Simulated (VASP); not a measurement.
# GaAs in VASP: a series of runs

Runs on GaAs. Level: PBE. Tasks: single point.

Program: VASP 6.6.1. These are calculated values, not measurements. Logs are shortened: lines on timing, memory, paths and dates and some standing lists are left out, and cuts for length are marked.

## Step 1: The cell of the first run

It takes space group I-4m2 (No. 119, tetragonal). Conventional cell: a = 4.007 Å, b = 4.007 Å, c = 5.695 Å, α = 90.00°, β = 90.00°, γ = 90.00°. Within 3.2 Å of Ga (site symmetry -4m2) lie 4 As at 2.46 Å. As (site symmetry -4m2) has 4 Ga at 2.46 Å within 3.2 Å.

## Step 2: Single point, PBE (uniaxial x strain +0.5%)

Contents of INCAR:

```
SYSTEM = GaAs
ALGO = Normal
EDIFF = 1E-6
ENCUT = 510
GGA = PE
GGA_COMPAT = .FALSE.
ISIF = 2
ISMEAR = -1
LASPH = .TRUE.
LCHARG = .TRUE.
LELF = .TRUE.
LREAL = .FALSE.
LVHAR = .TRUE.
LWAVE = .FALSE.
NBANDS = 21
NELM = 120
PREC = Accurate
SIGMA = 0.02
```

Contents of KPOINTS:

```
k-points
0
G
  8 8 8
  0 0 0
```

Contents of POSCAR:

```
GaAs
1.0
    0.0000000000      2.8330850953      2.8330850953
    2.8472505207      0.0000000000      2.8330850953
    2.8472505207      2.8330850953      0.0000000000
Ga As
1 1
Direct
    0.0000000000      0.0000000000      0.0000000000
    0.2500000000      0.2500000000      0.2500000000
```

Potentials or basis: VASP PAW PBE potentials, release 64 (Ga_d, As_d).

The run is started by

```
$ cat potpaw_PBE.64/Ga_d/POTCAR potpaw_PBE.64/As_d/POTCAR > POTCAR
$ mpirun -np 1 vasp_std > vasp.out
```

OUTCAR:

```text
SYSTEM = GaAs
   EDIFF = 1E-6
   ENCUT = 510
   GGA = PE
   ISIF = 2
   ISMEAR = -1
   LASPH = .TRUE.
   LREAL = .FALSE.
   NELM = 120
   PREC = Accurate

 ion  position               nearest neighbor table
   1  0.000  0.000  0.000-   2 2.46   2 2.46   2 2.46   2 2.46
   2  0.250  0.250  0.250-   1 2.46   1 2.46   1 2.46   1 2.46

  LATTYP: Found a body centered tetragonal cell.
 ALAT       =     4.0065873651
 C/A-ratio  =     1.4212846301

  Lattice vectors:

 A1 = (   2.8472505207,   0.0000000000,   2.8330850953)
 A2 = (   2.8472505207,   0.0000000000,  -2.8330850953)
 A3 = (  -2.8472505207,   2.8330850953,   0.0000000000)

Analysis of symmetry for initial positions (statically):
=====================================================================
 Subroutine PRICEL returns:
 Original cell was already a primitive cell.

 Routine SETGRP: Setting up the symmetry group for a
 body centered tetragonal supercell.

 Subroutine GETGRP returns: Found  8 space group operations
 (whereof  8 operations were pure point group operations)
 out of a pool of 16 trial point group operations.

The static configuration has the point symmetry D_2d.

Analysis of symmetry for dynamics (positions and initial velocities):
=====================================================================
 Subroutine PRICEL returns:
 Original cell was already a primitive cell.

 Routine SETGRP: Setting up the symmetry group for a
 body centered tetragonal supercell.

 Subroutine GETGRP returns: Found  8 space group operations
 (whereof  8 operations were pure point group operations)
 out of a pool of 16 trial point group operations.

The dynamic configuration has the point symmetry D_2d.

 Subroutine INISYM returns: Found  8 space group operations
 (whereof  8 operations are pure point group operations),
 and found     1 'primitive' translations

----------------------------------------------------------------------------------------

                                     Primitive cell

  volume of cell :      45.7062

  direct lattice vectors                    reciprocal lattice vectors
     0.000000000  2.833085095  2.833085095    -0.175608011  0.176486051  0.176486051
     2.847250521  0.000000000  2.833085095     0.175608011 -0.176486051  0.176486051
     2.847250521  2.833085095  0.000000000     0.175608011  0.176486051 -0.176486051

  length of vectors
     4.006587365  4.016616323  4.016616323     0.305176712  0.305176712  0.305176712

  position of ions in fractional coordinates (direct lattice)
     0.000000000  0.000000000  0.000000000
     0.250000000  0.250000000  0.250000000

  ion indices of the primitive-cell ions
[... 74 lines left out ...]
   NELM   =    120;   NELMIN=  2; NELMDL= -5     # of ELM steps
   EDIFF  = 0.1E-05   stopping-criterion for ELM
   LREAL  =      F    real-space projection
   EDIFFG = 0.1E-04   stopping-criterion for IOM
   NSW    =      0    number of steps for IOM
   IBRION =     -1    ionic relax: 0-MD 1-quasi-New 2-CG
   NFREE  =      0    steps in history (QN), initial steepest desc. (CG)
   ISIF   =      2    stress and relaxation
   ISYM   =      2    0-nonsym 1-usesym 2-fastsym
   POTIM  = 0.5000    time-step for ionic-motion
   TEBEG  =    0.0;   TEEND  =   0.0 temperature during run
   PSTRESS=    0.0 pullay stress
   NELECT =      28.0000    total number of electrons
   NUPDOWN=      -1.0000    fix difference up-down
   EMIN   =  10.00;   EMAX   =-10.00  energy-range for DOS
   EFERMI =   0.00;   METHOD = LEGACY
   ISMEAR =    -1;   SIGMA  =   0.02  broadening in eV -4-tet -1-fermi 0-gaus
   EFERMI_NEDOS =   21; number of points for ismear=-14 and -15
   IALGO  =     38    algorithm
   IMIX   =      4    mixing-type and parameters
     AMIX     =   0.40;   BMIX     =  1.00
     AMIX_MAG =   1.60;   BMIX_MAG =  1.00
  volume/ion in A,a.u.               =      22.85       154.22
  Fermi-wavevector in a.u.,A,eV,Ry     =   1.390388  2.627451 26.302477  1.933178
  Thomas-Fermi vector in A             =   2.514327
   LORBIT       =      0    0 simple, 1 ext, 2 COOP (PROOUT), +10 PAW based schemes
   GGA     = PE    functional components
   LHFCALC =     F    Hartree Fock is set to
   AEXX    =    0.0000 exact exchange contribution
   IVDW    =     0    specifies the selected vdW correction
   LEPSILON=     F    determine dielectric tensor
   LRPA    =     F    only Hartree local field effects (RPA)
 non-spin polarized calculation
  energy-cutoff  :      510.00
  volume of cell :       45.71
 maximum number of plane-waves:      1243
 NGX is ok and might be reduce to    30
   NGX = 15   NGY = 15   NGZ = 15

 number of electron      28.0000002 magnetization

 Free energy of the ion-electron system (eV)
  ---------------------------------------------------
  ext. energy  EPLUGINS =         0.00000000
  ---------------------------------------------------
  free energy    TOTEN  =        -8.27079699 eV

  energy without entropy =       -8.27079691  energy(sigma->0) =       -8.27079695

 E-fermi :   3.2612     XC(G=0):  -9.8608

 val. band max:        3.0429580407   @ k =   0.0000   0.0000   0.0000
 cond. band min:       3.4632136501   @ k =   0.0000   0.0000   0.0000
 fundamental gap:      0.4202556094
 Fermi energy:         3.2611526803

 k-point     1 :       0.0000    0.0000    0.0000
  band No.  band energies     occupation
      1     -32.0824      2.00000
      2     -32.0824      2.00000
      3     -32.0820      2.00000
      4     -32.0727      2.00000
      5     -32.0721      2.00000
      6     -11.7484      2.00000
[... 565 lines left out ...]
     20      12.7500      0.00000
     21      14.1072      0.00000

 [... further k-points ...]

------------------------ aborting loop because EDIFF is reached ----------------------------------------

  FORCE on cell =-STRESS in cart. coord.  units (eV):
  Direction    XX          YY          ZZ          XY          YZ          ZX
  --------------------------------------------------------------------------------------
  -------------------------------------------------------------------------------------
  Total        0.6167212      0.7011619      0.7011619      0.0000000      0.0000000     -0.0000000
  in kB       21.6184502     24.5784195     24.5784195      0.0000000      0.0000000     -0.0000000
  external PRESSURE =      23.5917631 kB  Pullay stress =       0.0000000 kB

 VOLUME and BASIS-vectors are now :
 -----------------------------------------------------------------------------
  energy-cutoff  :      510.00
  volume of cell :       45.71
      direct lattice vectors                 reciprocal lattice vectors
     0.000000000  2.833085095  2.833085095    -0.175608011  0.176486051  0.176486051
     2.847250521  0.000000000  2.833085095     0.175608011 -0.176486051  0.176486051
     2.847250521  2.833085095  0.000000000     0.175608011  0.176486051 -0.176486051

 POSITION                                       TOTAL-FORCE (eV/Angst)
 -----------------------------------------------------------------------------------
      0.00000      0.00000      0.00000         0.000000      0.000000      0.000000
      1.42363      1.41654      1.41654        -0.000000     -0.000000     -0.000000
 -----------------------------------------------------------------------------------
    total drift:                               -0.000000     -0.000000      0.000000

  FREE ENERGIE OF THE ION-ELECTRON SYSTEM (eV)
  ---------------------------------------------------
  free  energy   TOTEN  =        -8.2707969861 eV

  energy  without entropy=       -8.2707969120  energy(sigma->0) =       -8.27079695
```

OSZICAR:

```text
N       E                     dE             d eps       ncg     rms          rms(c)
DAV:   1     0.175305256289E+03    0.17531E+03   -0.13469E+04  3143   0.546E+03
DAV:   2     0.177704003203E+02   -0.15753E+03   -0.15148E+03  2518   0.762E+02
DAV:   3    -0.730645364353E+01   -0.25077E+02   -0.24858E+02  2753   0.141E+02
DAV:   4    -0.840958134976E+01   -0.11031E+01   -0.11023E+01  2868   0.327E+01
DAV:   5    -0.843231914146E+01   -0.22738E-01   -0.22737E-01  2789   0.537E+00    0.327E+00
DAV:   6    -0.829042419125E+01    0.14189E+00   -0.25394E-01  3543   0.760E+00    0.193E+00
DAV:   7    -0.826921647485E+01    0.21208E-01   -0.83390E-02  2965   0.200E+00    0.613E-01
DAV:   8    -0.827026293145E+01   -0.10465E-02   -0.14152E-02  3270   0.178E+00    0.107E-01
DAV:   9    -0.827070134161E+01   -0.43841E-03   -0.15444E-03  2738   0.567E-01    0.510E-02
DAV:  10    -0.827074993041E+01   -0.48589E-04   -0.17233E-04  3003   0.138E-01    0.228E-02
DAV:  11    -0.827079667410E+01   -0.46744E-04   -0.73249E-05  3072   0.738E-02    0.570E-03
DAV:  12    -0.827079698609E+01   -0.31199E-06   -0.51660E-06  2961   0.288E-02
   1 F= -.82707970E+01 E0= -.82707969E+01  d E =-.741127E-07
```

Wall time 26 s (1 thread of Intel Xeon 6975P-C (Granite Rapids), shared host); peak memory 0.2 GiB.

What came out:

```yaml
Free_energy: -8.2708 eV
Pressure: 2.4 GPa
Band_gap_on_the_k_mesh: 0.42 eV
```

Caveat: the cell differs from its parent crystal (uniaxial x strain +0.5%); semilocal functionals underestimate gaps, and a narrow one can read as zero.

## Step 3: Single point, PBE (shear xy strain -3.0%)

Contents of INCAR:

```
SYSTEM = GaAs
  PREC = Accurate
  ENCUT = 510
  EDIFF = 1E-6
  ISMEAR = -1
  SIGMA = 0.02
  LREAL = .False.
  LASPH = .True.
  NELM = 120
  ALGO = Normal
  ISIF = 2
  LWAVE = .False.
  LCHARG = .False.
  GGA = PE
  NBANDS = 21
  GGA_COMPAT = .False.
```

Contents of KPOINTS:

```
regular mesh
0
Gamma
  8 8 8
  0 0 0
```

Contents of POSCAR:

```
GaAs
1.0
   -0.0424962764      2.8330850953      2.8330850953
    2.8330850953     -0.0424962764      2.8330850953
    2.7905888188      2.7905888188      0.0000000000
Ga As
1 1
Direct
   -0.0019506733     -0.0019506733      0.0019506733
    0.2519506733      0.2519506733      0.2480493267
```

Potentials or basis: VASP PAW PBE potentials, release 64 (Ga_d, As_d).

The run is started by

```
$ cat potpaw_PBE.64/Ga_d/POTCAR potpaw_PBE.64/As_d/POTCAR > POTCAR
$ mpirun -np 1 vasp_std > vasp.out
```

OUTCAR:

```text
SYSTEM = GaAs
   PREC = Accurate
   ENCUT = 510
   EDIFF = 1E-6
   ISMEAR = -1
   LREAL = .False.
   LASPH = .True.
   NELM = 120
   ISIF = 2
   GGA = PE

 ion  position               nearest neighbor table
   1  0.998  0.998  0.002-   2 2.44   2 2.44   2 2.47   2 2.47
   2  0.252  0.252  0.248-   1 2.44   1 2.44   1 2.47   1 2.47

  LATTYP: Found a body centered orthorhombic cell.
 ALAT       =     3.9464885546
 B/A-ratio  =     1.0304568528
 C/A-ratio  =     1.4357498096

[... 763 lines left out ...]
 [... further k-points ...]

------------------------ aborting loop because EDIFF is reached ----------------------------------------

  FORCE on cell =-STRESS in cart. coord.  units (eV):
  Direction    XX          YY          ZZ          XY          YZ          ZX
  --------------------------------------------------------------------------------------
  -------------------------------------------------------------------------------------
  Total        0.7890233      0.7890233      0.7747486      0.4830223      0.0000000      0.0000000
  in kB       27.8028470     27.8028470     27.2998495     17.0202770      0.0000000      0.0000000
  external PRESSURE =      27.6351811 kB  Pullay stress =       0.0000000 kB

 VOLUME and BASIS-vectors are now :
 -----------------------------------------------------------------------------
  energy-cutoff  :      510.00
  volume of cell :       45.47
      direct lattice vectors                 reciprocal lattice vectors
    -0.042496276  2.833085095  2.833085095    -0.173877883  0.173877883  0.176486051
     2.833085095 -0.042496276  2.833085095     0.173877883 -0.173877883  0.176486051
     2.790588819  2.790588819  0.000000000     0.179173656  0.179173656 -0.176486051

 POSITION                                       TOTAL-FORCE (eV/Angst)
 -----------------------------------------------------------------------------------
      2.79059      2.79059      5.65512        -0.000000     -0.000000     -0.021249
      1.39529      1.39529      1.42760         0.000000      0.000000      0.021249
 -----------------------------------------------------------------------------------
    total drift:                                0.000001      0.000001     -0.000994

  FREE ENERGIE OF THE ION-ELECTRON SYSTEM (eV)
  ---------------------------------------------------
  free  energy   TOTEN  =        -8.2599370875 eV

  energy  without entropy=       -8.2599367908  energy(sigma->0) =       -8.25993694
```

Wall time 57 s (1 thread of Intel Xeon Platinum 8488C (Sapphire Rapids), shared host); peak memory 0.23 GiB.

Results:

| Quantity | Value |
| --- | --- |
| Free energy | -8.2599 eV |
| Pressure | 2.8 GPa |
| Largest force | 0.021 eV/Å |
| Band gap on the k mesh | 0.34 eV |

Forces in eV/Å, atoms in the order of the input:
```
Ga   0.000  0.000 -0.021
As   0.000  0.000  0.021
```

Stress tensor (GPa, compression positive):
```
2.78 1.70 0.00
1.70 2.78 0.00
0.00 0.00 2.73
```

Levels at points of the mesh, in eV from the valence-band top:
| k point | band 10 | band 11 | band 12 | band 13 | band 14 | band 15 | band 16 | band 17 | band 18 | band 19 |
| --- | --- | --- | --- | --- | --- | --- | --- | --- | --- | --- |
| (0.00, 0.00, 0.00) | -14.83 | -12.79 | -0.22 | -0.13 | 0.00 | 0.34 | 3.46 | 3.65 | 3.79 | 7.47 |
| (0.50, 0.00, 0.00) | -14.82 | -11.11 | -6.74 | -1.22 | -1.12 | 1.01 | 4.55 | 4.65 | 7.72 | 10.12 |
| (0.50, 0.50, 0.00) | -14.82 | -10.33 | -6.89 | -2.93 | -2.59 | 1.21 | 1.72 | 9.95 | 10.09 | 10.81 |
| (0.00, 0.00, 0.50) | -14.82 | -10.99 | -6.69 | -1.35 | -1.28 | 0.73 | 4.42 | 4.51 | 7.56 | 10.30 |
| (0.50, 0.00, 0.50) | -14.82 | -10.32 | -6.89 | -2.77 | -2.76 | 1.37 | 1.55 | 9.89 | 9.97 | 10.92 |

Caveat: the cell differs from its parent crystal (shear xy strain -3.0%); semilocal functionals underestimate gaps, and a narrow one can read as zero.
